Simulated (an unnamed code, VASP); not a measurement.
**One calculation of Pd, two programs**

File INCAR:

```
ALGO = Fast ; EDIFF = 1E-6
EDIFFG = -0.01 ; ENCUT = 600
GGA = PS ; IBRION = 2
ISIF = 3 ; ISMEAR = 0
LASPH = T ; LCHARG = F
LREAL = F ; LWAVE = F
NELM = 80 ; NSW = 80
PREC = Accurate ; SIGMA = 0.1
```

KPOINTS

```
k-points
0
Gamma
  18 18 18
```

File POSCAR:

```
Pd
1.0
    0.0000000000      1.9367696310      1.9367696310
    1.9367696310      0.0000000000      1.9367696310
    1.9367696310      1.9367696310      0.0000000000
Pd
1
Direct
    0.0000000000      0.0000000000      0.0000000000
```

Input for the unnamed code:

```yaml
crystal:
  lattice:
    - [0.0, 1.936769631, 1.936769631]
    - [1.936769631, 0.0, 1.936769631]
    - [1.936769631, 1.936769631, 0.0]
  atoms:
    - { symbol: Pd, position: [0.0, 0.0, 0.0] }
basis:
  ecutwfc: 420
kpoints:
  mp_grid: { grid: [18, 18, 18] }
hamiltonian:
  xc: pbesol
scf:
  occupations: { method: gaussian, width: 0.1 }
output:
  forces: true
  stress: true
  eigenvalues: true
relax:
  adjacent_minimum: "off"
  f_tol: 0.01
  max_steps: 60
  cell: { stress_tol: 0.1 }
```

Alike in both runs: task relaxation of cell and atoms; functional PBEsol; k mesh 18 × 18 × 18; occupations gaussian, width 0.1 eV; no spin polarisation.

|  | VASP | unnamed code |
| --- | --- | --- |
| version | VASP 6.6.1 | unnamed code |
| potentials or method | VASP PAW PBE potentials, release 64 (Pd) | scalar-relativistic, plane waves, PAW |
| plane-wave cutoff (eV) | 600 | 420 |
| valence electrons in the cell | 10 | 18 |

The unnamed code gave:

```
gap on the k mesh at the Fermi level, each at its own relaxed structure (eV)  : none
relaxed volume (Å³/atom)                                                      : 14.55
relaxed length of the cell vector where the two differ most in proportion (Å) : 2.740
```

Question: Estimate VASP's values.

Answer: gap on the k mesh at the Fermi level, each at its own relaxed structure (eV): none; relaxed volume (Å³/atom): 14.52; relaxed length of the cell vector where the two differ most in proportion (Å): 2.738.

VASP's potentials were made for PBE, not for PBEsol. A gap of «none» marks a metal or a gap that the smearing closes. VASP's potentials hold 10 valence electrons a cell and the unnamed code's 18, so a difference there can come from the potentials and not from the codes.

How long it took:

- unnamed code: 7.1 s of wall time on 1 thread of a virtual AMD Turin (Zen 5), started by `dft run input.yaml --threads 1 --pin off --max-ram 2560MiB --backend cpu --events-out ev --progress --plain --runs-dir out`.

Each time is that of a single run on a shared host, so it is rough. The unnamed code's time covers its whole relaxation, of 4 steps. The unnamed code was a development build. These times show the scale of the cost.
